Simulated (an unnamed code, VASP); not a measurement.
# RbTlS: VASP beside the unnamed code

```
Rb Tl S
1.0
     2.89735    1.67278    3.83745
    -2.89735    1.67278    3.83745
     0.00000   -3.34557    3.83745
Rb Tl S
1 1 1
Direct
  0.87570 0.87570 0.87570
  0.35153 0.35153 0.35153
  0.59481 0.59481 0.59481
```

Alike in both runs: functional PBE; k mesh 3 × 3 × 3; occupations gaussian, width 0.15 eV; no spin polarisation.

The unnamed code relaxed the structure, and its values are those at the end. VASP's run is a single point on that final structure, the one shown.

|  | VASP | unnamed code |
| --- | --- | --- |
| version | VASP 6.6.1 | unnamed code |
| potentials or method | VASP PAW PBE potentials, release 64 (Rb_sv, Tl_d, S), cutoff 500 eV | scalar-relativistic, plane waves, PAW |
| valence electrons in the cell | 28 | 28 |

```tsv
	VASP	unnamed code	unnamed code less VASP
gap on the k mesh at the Fermi level (eV)	1.81	1.81	-0.001
least direct gap on the mesh (eV)	1.95	1.95	0.000
pressure (GPa)	0.1	0.1	+0.01
rms of the force components (eV/Å)	0.011	0.010	-0.0012
```

With one functional, cell and mesh, what is left measures potentials, basis and numerics.

The k mesh is coarse, so the values compare programs but aren't converged. Neither program's run includes spin-orbit coupling.

How long it took:

|  | VASP | unnamed code |
| --- | --- | --- |
| wall time | not given | 16 s |
| run on | 1 core | 1 thread |
| processor | Intel Xeon 6975P-C (Granite Rapids) | Intel Xeon Platinum 8259CL (Skylake/Cascade Lake) |
| launch command | `mpirun -np 1 vasp_std > vasp.out` | `dft run input.yaml --threads 1 --pin off --max-ram 2560MiB --backend cpu --events-out ev --progress --plain --runs-dir out` |

Each time is that of a single run on a shared host, so it is rough. The unnamed code's time covers its whole relaxation, of 9 steps. The unnamed code was a development build. These times show the scale of the cost.
